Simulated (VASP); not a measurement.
# MgSi64 (a cell with a defect) in VASP: a series of runs

Runs on MgSi64 (a cell with a defect). Level: PBE. Tasks: single point, relaxation of the atoms.

Everything below comes from runs of VASP 6.6.1. Logs are shortened: lines on timing, memory, paths and dates and some standing lists are left out, and cuts for length are marked.

**1. The cell of the first run**

The cell holds a defect, 65 atoms: a = 10.862 Å, b = 10.862 Å, c = 10.862 Å, α = 90.00°, β = 90.00°, γ = 90.00°.

**2. Single point, PBE**

Input file INCAR:

```
SYSTEM = MgSi64
ALGO = Normal ; EDIFF = 1E-7
ENCUT = 520 ; GGA = PE
ISIF = 2 ; ISMEAR = 0
LASPH = .TRUE. ; LCHARG = .FALSE.
LREAL = Auto ; LUSENCCL = .FALSE.
LWAVE = .FALSE. ; NBANDS = 167
NELM = 100 ; PREC = Accurate
SIGMA = 0.01
```

Input file KPOINTS:

```
Automatic mesh
0
Gamma
  2 2 2
  0.5 0.5 0.5
```

Input file POSCAR:

```
MgSi64
1.0
   10.8620000000      0.0000000000      0.0000000000
    0.0000000000     10.8620000000      0.0000000000
    0.0000000000      0.0000000000     10.8620000000
Mg Si
1 64
Direct
    0.8750000000      0.8750000000      0.8750000000
    0.0078402346      0.0078402346      0.0078402346
   -0.0012010540      0.2520421561      0.2520421561
    0.2520421561     -0.0012010540      0.2520421561
    0.2520421561      0.2520421561     -0.0012010540
    0.1317268544      0.1317268544      0.1317268544
    0.1255071104      0.3750000000      0.3750000000
    0.3750000000      0.1255071104      0.3750000000
    0.3750000000      0.3750000000      0.1255071104
    0.0006391972      0.0006391972      0.4987865262
    0.0006391972      0.2512134738      0.7493608028
    0.2512134738      0.0006391972      0.7493608028
    0.2502530404      0.2502530404      0.4997469596
    0.1252026273      0.1252026273      0.6247973727
    0.1248906186      0.3750000000      0.8750000000
    0.3750000000      0.1248906186      0.8750000000
    0.3750000000      0.3750000000      0.6244928896
    0.0006391972      0.4987865262      0.0006391972
    0.0006391972      0.7493608028      0.2512134738
    0.2502530404      0.4997469596      0.2502530404
    0.2512134738      0.7493608028      0.0006391972
    0.1252026273      0.6247973727      0.1252026273
    0.1248906186      0.8750000000      0.3750000000
    0.3750000000      0.6244928896      0.3750000000
    0.3750000000      0.8750000000      0.1248906186
   -0.0012010540      0.4979578439      0.4979578439
    0.0078402346      0.7421597654      0.7421597654
    0.2520421561      0.4979578439      0.7512010540
    0.2520421561      0.7512010540      0.4979578439
    0.1317268544      0.6182731456      0.6182731456
    0.1287562072      0.8750000000      0.8750000000
    0.3750000000      0.6251093814      0.8750000000
    0.3750000000      0.8750000000      0.6251093814
    0.4987865262      0.0006391972      0.0006391972
    0.4997469596      0.2502530404      0.2502530404
    0.7493608028      0.0006391972      0.2512134738
    0.7493608028      0.2512134738      0.0006391972
    0.6247973727      0.1252026273      0.1252026273
    0.6244928896      0.3750000000      0.3750000000
    0.8750000000      0.1248906186      0.3750000000
    0.8750000000      0.3750000000      0.1248906186
    0.4979578439     -0.0012010540      0.4979578439
    0.4979578439      0.2520421561      0.7512010540
    0.7421597654      0.0078402346      0.7421597654
    0.7512010540      0.2520421561      0.4979578439
    0.6182731456      0.1317268544      0.6182731456
    0.6251093814      0.3750000000      0.8750000000
    0.8750000000      0.1287562072      0.8750000000
    0.8750000000      0.3750000000      0.6251093814
    0.4979578439      0.4979578439     -0.0012010540
    0.4979578439      0.7512010540      0.2520421561
    0.7512010540      0.4979578439      0.2520421561
    0.7421597654      0.7421597654      0.0078402346
    0.6182731456      0.6182731456      0.1317268544
    0.6251093814      0.8750000000      0.3750000000
    0.8750000000      0.6251093814      0.3750000000
    0.8750000000      0.8750000000      0.1287562072
    0.4997469596      0.4997469596      0.4997469596
    0.4987865262      0.7493608028      0.7493608028
    0.7493608028      0.4987865262      0.7493608028
    0.7493608028      0.7493608028      0.4987865262
    0.6247973727      0.6247973727      0.6247973727
    0.6212437928      0.8750000000      0.8750000000
    0.8750000000      0.6212437928      0.8750000000
    0.8750000000      0.8750000000      0.6212437928
```

Potentials or basis: VASP PAW PBE potentials, release 64 (Mg, Si).

On the command line:

```bash
$ cat potpaw_PBE.64/Mg/POTCAR potpaw_PBE.64/Si/POTCAR > POTCAR
$ mpirun -np 1 vasp_std > vasp.out
```

OUTCAR:

```text
SYSTEM = MgSi64
   EDIFF = 1E-7
   ENCUT = 520
   GGA = PE
   ISIF = 2
   ISMEAR = 0
   LASPH = .TRUE.
   LREAL = Auto
   NELM = 100
   PREC = Accurate

 ion  position               nearest neighbor table
   1  0.875  0.875  0.875-   2 2.50  27 2.50  44 2.50  53 2.50  48 2.76  31 2.76  57 2.76  63 2.76
                            64 2.76  65 2.76
   2  0.008  0.008  0.008-   6 2.33  31 2.43  48 2.43  57 2.43   1 2.50
   3  0.999  0.252  0.252-   7 2.34  40 2.35  41 2.35   6 2.35
   4  0.252  0.999  0.252-   8 2.34  23 2.35  25 2.35   6 2.35
   5  0.252  0.252  0.999-   9 2.34  15 2.35  16 2.35   6 2.35
   6  0.132  0.132  0.132-   2 2.33   3 2.35   4 2.35   5 2.35
   7  0.126  0.375  0.375-   3 2.34  26 2.34  20 2.35  13 2.35
   8  0.375  0.126  0.375-   4 2.34  42 2.34  35 2.35  13 2.35
[... 43 lines left out ...]
  52  0.751  0.498  0.252-  39 2.34  41 2.35  56 2.35  54 2.35
  53  0.742  0.742  0.008-  54 2.33  57 2.43  63 2.43  64 2.43   1 2.50
  54  0.618  0.618  0.132-  53 2.33  51 2.35  52 2.35  50 2.35
  55  0.625  0.875  0.375-  36 2.34  61 2.34  51 2.35  42 2.35
  56  0.875  0.625  0.375-  19 2.34  61 2.34  52 2.35  26 2.35
  57  0.875  0.875  0.129-  19 2.34  36 2.34   2 2.43  53 2.43   1 2.76
  58  0.500  0.500  0.500-  17 2.35  24 2.35  39 2.35  62 2.35
  59  0.499  0.749  0.749-  32 2.34  33 2.34  63 2.34  62 2.35
  60  0.749  0.499  0.749-  47 2.34  49 2.34  64 2.34  62 2.35
  61  0.749  0.749  0.499-  55 2.34  56 2.34  65 2.34  62 2.35
  62  0.625  0.625  0.625-  59 2.35  60 2.35  61 2.35  58 2.35
  63  0.621  0.875  0.875-  34 2.34  59 2.34  53 2.43  44 2.43   1 2.76
  64  0.875  0.621  0.875-  18 2.34  60 2.34  53 2.43  27 2.43   1 2.76
  65  0.875  0.875  0.621-  10 2.34  61 2.34  44 2.43  27 2.43   1 2.76

  LATTYP: Found a simple cubic cell.
 ALAT       =    10.8620000000

  Lattice vectors:

 A1 = (  10.8620000000,   0.0000000000,   0.0000000000)
 A2 = (   0.0000000000,  10.8620000000,   0.0000000000)
 A3 = (   0.0000000000,   0.0000000000,  10.8620000000)

Analysis of symmetry for initial positions (statically):
=====================================================================
 Subroutine PRICEL returns:
 Original cell was already a primitive cell.

 Routine SETGRP: Setting up the symmetry group for a
 simple cubic supercell.

 Subroutine GETGRP returns: Found 24 space group operations
 (whereof  6 operations were pure point group operations)
 out of a pool of 48 trial point group operations.

The static configuration has the point symmetry C_3v.
 The point group associated with its full space group is T_d .

Analysis of symmetry for dynamics (positions and initial velocities):
=====================================================================
 Subroutine PRICEL returns:
 Original cell was already a primitive cell.

 Routine SETGRP: Setting up the symmetry group for a
 simple cubic supercell.

 Subroutine GETGRP returns: Found 24 space group operations
 (whereof  6 operations were pure point group operations)
 out of a pool of 48 trial point group operations.

The dynamic configuration has the point symmetry C_3v.
 The point group associated with its full space group is T_d .

 Subroutine INISYM returns: Found 24 space group operations
 (whereof  6 operations are pure point group operations),
 and found     1 'primitive' translations

----------------------------------------------------------------------------------------

                                     Primitive cell

  volume of cell :    1281.5318

  direct lattice vectors                    reciprocal lattice vectors
    10.862000000  0.000000000  0.000000000     0.092064077  0.000000000  0.000000000
     0.000000000 10.862000000  0.000000000     0.000000000  0.092064077  0.000000000
     0.000000000  0.000000000 10.862000000     0.000000000  0.000000000  0.092064077

  length of vectors
    10.862000000 10.862000000 10.862000000     0.092064077  0.092064077  0.092064077

  position of ions in fractional coordinates (direct lattice)
     0.875000000  0.875000000  0.875000000
[... 43 lines left out ...]
   PSTRESS=    0.0 pullay stress
   NELECT =     258.0000    total number of electrons
   NUPDOWN=      -1.0000    fix difference up-down
   EMIN   =  10.00;   EMAX   =-10.00  energy-range for DOS
   EFERMI =   0.00;   METHOD = LEGACY
   ISMEAR =     0;   SIGMA  =   0.01  broadening in eV -4-tet -1-fermi 0-gaus
   EFERMI_NEDOS =   21; number of points for ismear=-14 and -15
   IALGO  =     38    algorithm
   IMIX   =      4    mixing-type and parameters
     AMIX     =   0.40;   BMIX     =  1.00
     AMIX_MAG =   1.60;   BMIX_MAG =  1.00
  volume/ion in A,a.u.               =      19.72       133.05
  Fermi-wavevector in a.u.,A,eV,Ry     =   0.959485  1.813164 12.525684  0.920612
  Thomas-Fermi vector in A             =   2.088685
   LORBIT       =      0    0 simple, 1 ext, 2 COOP (PROOUT), +10 PAW based schemes
   GGA     = PE    functional components
   LHFCALC =     F    Hartree Fock is set to
   AEXX    =    0.0000 exact exchange contribution
   IVDW    =     0    specifies the selected vdW correction
   LEPSILON=     F    determine dielectric tensor
   LRPA    =     F    only Hartree local field effects (RPA)
 non-spin polarized calculation
 Gauss-broadening in eV      SIGMA  =   0.01
  energy-cutoff  :      520.00
  volume of cell :     1281.53
 maximum number of plane-waves:     34484
 NGX is ok and might be reduce to    80

 number of electron     257.9999983 magnetization

 Free energy of the ion-electron system (eV)
  ---------------------------------------------------
  ext. energy  EPLUGINS =         0.00000000
  ---------------------------------------------------
  free energy    TOTEN  =      -346.10203094 eV

  energy without entropy =     -346.10203094  energy(sigma->0) =     -346.10203094

 E-fermi :   6.6776     XC(G=0):  -9.4720

 val. band max:        6.6129545747   @ k =   0.2500   0.2500   0.2500
 cond. band min:       6.7311901382   @ k =   0.2500   0.2500   0.2500
 fundamental gap:      0.1182355635
 Fermi energy:         6.6776336117

 k-point     1 :       0.2500    0.2500    0.2500
  band No.  band energies     occupation
      1      -5.9096      2.00000
      2      -5.4185      2.00000
      3      -5.3357      2.00000
      4      -5.3357      2.00000
      5      -4.8852      2.00000
      6      -4.8258      2.00000
[... 133 lines left out ...]
    140       7.7855      0.00000
    141       7.7855      0.00000
 [bands above 141 left out]

------------------------ aborting loop because EDIFF is reached ----------------------------------------

  FORCE on cell =-STRESS in cart. coord.  units (eV):
  Direction    XX          YY          ZZ          XY          YZ          ZX
  --------------------------------------------------------------------------------------
  -------------------------------------------------------------------------------------
  Total       21.0289418     21.0289418     21.0289418     -0.0000000     -0.0000000     -0.0000000
  in kB       26.2904855     26.2904855     26.2904855     -0.0000000     -0.0000000     -0.0000000
  external PRESSURE =      26.2904855 kB  Pullay stress =       0.0000000 kB

 VOLUME and BASIS-vectors are now :
 -----------------------------------------------------------------------------
  energy-cutoff  :      520.00
  volume of cell :     1281.53
      direct lattice vectors                 reciprocal lattice vectors
    10.862000000  0.000000000  0.000000000     0.092064077  0.000000000  0.000000000
     0.000000000 10.862000000  0.000000000     0.000000000  0.092064077  0.000000000
     0.000000000  0.000000000 10.862000000     0.000000000  0.000000000  0.092064077

 POSITION                                       TOTAL-FORCE (eV/Angst)
 -----------------------------------------------------------------------------------
      9.50425      9.50425      9.50425         0.000000      0.000000      0.000000
      0.08516      0.08516      0.08516         0.001052      0.001052      0.001052
     10.84895      2.73768      2.73768        -0.000007     -0.000081     -0.000081
      2.73768     10.84895      2.73768        -0.000081     -0.000007     -0.000081
      2.73768      2.73768     10.84895        -0.000081     -0.000081     -0.000007
      1.43082      1.43082      1.43082        -0.003287     -0.003287     -0.003287
[... 57 lines left out ...]
      9.50425      6.74795      9.50425         0.000000      0.005271      0.000000
      9.50425      9.50425      6.74795        -0.000000      0.000000      0.005271
 -----------------------------------------------------------------------------------
    total drift:                               -0.000000     -0.000000      0.000000

  FREE ENERGIE OF THE ION-ELECTRON SYSTEM (eV)
  ---------------------------------------------------
  free  energy   TOTEN  =      -346.1020309357 eV

  energy  without entropy=     -346.1020309357  energy(sigma->0) =     -346.10203094
```

Run time: 62 s. Hardware: 1 × NVIDIA H100 80GB with 1 thread of Intel Xeon Platinum 8481C at 2.70GHz (Sapphire Rapids), shared host; peak memory 1.7 GiB.

What came out:

* Free energy: -346.1020 eV
* Pressure: 2.6 GPa
* Largest force: 0.007 eV/Å

Forces in eV/Å, atoms in the order of the input:
```
Mg   0.000  0.000  0.000
Si   0.001  0.001  0.001
Si   0.000  0.000  0.000
Si   0.000  0.000  0.000
Si   0.000  0.000  0.000
Si  -0.003 -0.003 -0.003
Si  -0.005  0.000  0.000
Si   0.000 -0.005  0.000
Si   0.000  0.000 -0.005
Si  -0.002 -0.002  0.003
Si  -0.002 -0.003  0.002
Si  -0.003 -0.002  0.002
Si   0.003  0.003 -0.003
Si  -0.004 -0.004  0.004
Si   0.002  0.000  0.000
Si   0.000  0.002  0.000
Si   0.000  0.000  0.005
Si  -0.002  0.003 -0.002
Si  -0.002  0.002 -0.003
Si   0.003 -0.003  0.003
Si  -0.003  0.002 -0.002
Si  -0.004  0.004 -0.004
Si   0.002  0.000  0.000
Si   0.000  0.005  0.000
Si   0.000  0.000  0.002
Si   0.000  0.000  0.000
Si   0.001 -0.001 -0.001
Si   0.000  0.000  0.000
Si   0.000  0.000  0.000
Si  -0.003  0.003  0.003
Si  -0.005  0.000  0.000
Si   0.000 -0.002  0.000
Si   0.000  0.000 -0.002
Si   0.003 -0.002 -0.002
Si  -0.003  0.003  0.003
Si   0.002 -0.002 -0.003
Si   0.002 -0.003 -0.002
Si   0.004 -0.004 -0.004
Si   0.005  0.000  0.000
Si   0.000  0.002  0.000
Si   0.000  0.000  0.002
Si   0.000  0.000  0.000
Si   0.000  0.000  0.000
Si  -0.001  0.001 -0.001
Si   0.000  0.000  0.000
Si   0.003 -0.003  0.003
Si  -0.002  0.000  0.000
Si   0.000 -0.005  0.000
Si   0.000  0.000 -0.002
Si   0.000  0.000  0.000
Si   0.000  0.000  0.000
Si   0.000  0.000  0.000
Si  -0.001 -0.001  0.001
Si   0.003  0.003 -0.003
Si  -0.002  0.000  0.000
Si   0.000 -0.002  0.000
Si   0.000  0.000 -0.005
Si  -0.003 -0.003 -0.003
Si   0.003  0.002  0.002
Si   0.002  0.003  0.002
Si   0.002  0.002  0.003
Si   0.004  0.004  0.004
Si   0.005  0.000  0.000
Si   0.000  0.005  0.000
Si   0.000  0.000  0.005
```

[end of part 1 of 2]
